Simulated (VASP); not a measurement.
Write the native input for VASP 6.6.1 that does the following.

```yaml
Task: single point
Functional: LDA
Potentials_or_basis: VASP PAW LDA potentials, release 64 (Zn, Hg)
Cutoff: 500 eV
k_mesh: 5 × 5 × 5
Occupations: methfessel-paxton, width 0.05 eV
Spin: no spin polarisation
Dipole_correction: no
Further_INCAR_settings: ALGO = Normal; EDIFF = 1e-06; NBANDS = 32
```

The structure of ZnHg3 lies in POSCAR:

```
ZnHg3
1.0
    4.2985375873      0.0000000000      0.0000000000
    0.0000000000      4.2985375873      0.0000000000
    0.0000000000      0.0000000000      4.2985375873
Zn Hg
1 3
Direct
    0.0000000000      0.0000000000      0.0000000000
    0.0000000000      0.5000000000      0.5000000000
    0.5000000000      0.0000000000      0.5000000000
    0.5000000000      0.5000000000      0.0000000000
```

The input as run:

INCAR

```
SYSTEM = ZnHg3
PREC     = Accurate       ! precision mode
ENCUT    = 500            ! plane-wave cutoff, eV
EDIFF    = 1E-6           ! SCF threshold, eV
ISMEAR   = 1              ! smearing method
SIGMA    = 0.05           ! smearing width, eV
LREAL    = .FALSE.        ! projectors in reciprocal space
LASPH    = .TRUE.         ! aspherical terms in the spheres
NELM     = 120            ! most SCF steps
ALGO     = Normal         ! electronic algorithm
ISIF     = 2              ! what is computed and relaxed
LWAVE    = .FALSE.        ! write WAVECAR
LCHARG   = .FALSE.        ! write CHGCAR
NBANDS   = 32             ! bands
GGA_COMPAT= .FALSE.
```

KPOINTS

```
Automatic mesh
0
G
  5 5 5
  0 0 0
```

Potentials or basis: VASP PAW LDA potentials, release 64 (Zn, Hg).

The run is started by

```sh
$ cat potpaw_LDA.64/Zn/POTCAR potpaw_LDA.64/Hg/POTCAR > POTCAR
$ mpirun -np 1 vasp_std > vasp.out
```

It gave:

* Pressure: 0.8 GPa
* Band gap on the k mesh: zero (bands 24 and 25 overlap by 1.76 eV)

Caveat: spin-orbit coupling is left out, which moves the levels of the heavy elements.

It took 10 s on 1 thread of Intel Xeon 8481C, on a shared host, peak memory 0.16 GiB.
